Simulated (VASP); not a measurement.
Input of a VASP 6.6.1 run:

The input INCAR:

```
  PREC = Accurate
  ENCUT = 520
  EDIFF = 1E-8
  ISMEAR = -1
  SIGMA = 0.01
  LREAL = Auto
  LASPH = True
  NELM = 60
  ALGO = Normal
  ISIF = 2
  LWAVE = False
  LCHARG = False
  GGA = PE
  LEFG = True
  NBANDS = 166
  LUSENCCL = False
```

The input KPOINTS:

```
regular mesh
0
Gamma
  3 3 2
```

Contents of POSCAR:

```
Zn16SeO15
1.0
    6.4986160000      0.0000000000      0.0000000000
   -3.2493080000      5.6279665454      0.0000000000
    0.0000000000      0.0000000000     10.4114180000
Zn Se O
16 1 15
Direct
    0.1666666666      0.3333333334      0.2500000000
    0.1666666666      0.3333333334      0.7500000000
    0.1666666666      0.8333333334      0.2500000000
    0.1666666666      0.8333333334      0.7500000000
    0.6666666666      0.3333333334      0.2500000000
    0.6666666666      0.3333333334      0.7500000000
    0.6666666666      0.8333333334      0.2500000000
    0.6666666666      0.8333333334      0.7500000000
    0.3333333334      0.1666666666      0.0000000000
    0.3333333334      0.1666666666      0.5000000000
    0.3333333334      0.6666666666      0.0000000000
    0.3333333334      0.6666666666      0.5000000000
    0.8333333334      0.1666666666      0.0000000000
    0.8333333334      0.1666666666      0.5000000000
    0.8333333334      0.6666666666      0.0000000000
    0.8333333334      0.6666666666      0.5000000000
    0.3333333334      0.1666666666      0.1895050000
    0.3333333334      0.1666666666      0.6895050000
    0.3333333334      0.6666666666      0.1895050000
    0.3333333334      0.6666666666      0.6895050000
    0.8333333334      0.1666666666      0.1895050000
    0.8333333334      0.1666666666      0.6895050000
    0.8333333334      0.6666666666      0.1895050000
    0.8333333334      0.6666666666      0.6895050000
    0.1666666666      0.3333333334      0.4395050000
    0.1666666666      0.3333333334      0.9395050000
    0.1666666666      0.8333333334      0.4395050000
    0.1666666666      0.8333333334      0.9395050000
    0.6666666666      0.3333333334      0.4395050000
    0.6666666666      0.3333333334      0.9395050000
    0.6666666666      0.8333333334      0.4395050000
    0.6666666666      0.8333333334      0.9395050000
```

Potentials or basis: VASP PAW PBE potentials, release 64 (Zn, Se, O).

Command:

```bash
$ cat potpaw_PBE.64/Zn/POTCAR potpaw_PBE.64/Se/POTCAR potpaw_PBE.64/O/POTCAR > POTCAR
$ mpirun -np 1 vasp_std > vasp.out
```

(1) Estimate the largest force.

(2) What does it give for the pressure?

## Answers

(1) 7.323 eV/Å.

(2) 16.0 GPa.

Caveat: without QUAD_EFG the Cq values of the log hold for a quadrupole moment of 1 mb, not for the nuclei.

Time and hardware: the VASP run behind this (32 atoms in its input) took 5.3 min (wall time) on one NVIDIA H100 GPU, with one MPI rank of AMD EPYC 7R13 (Zen 3). The host and GPU were shared, so the time is rough.
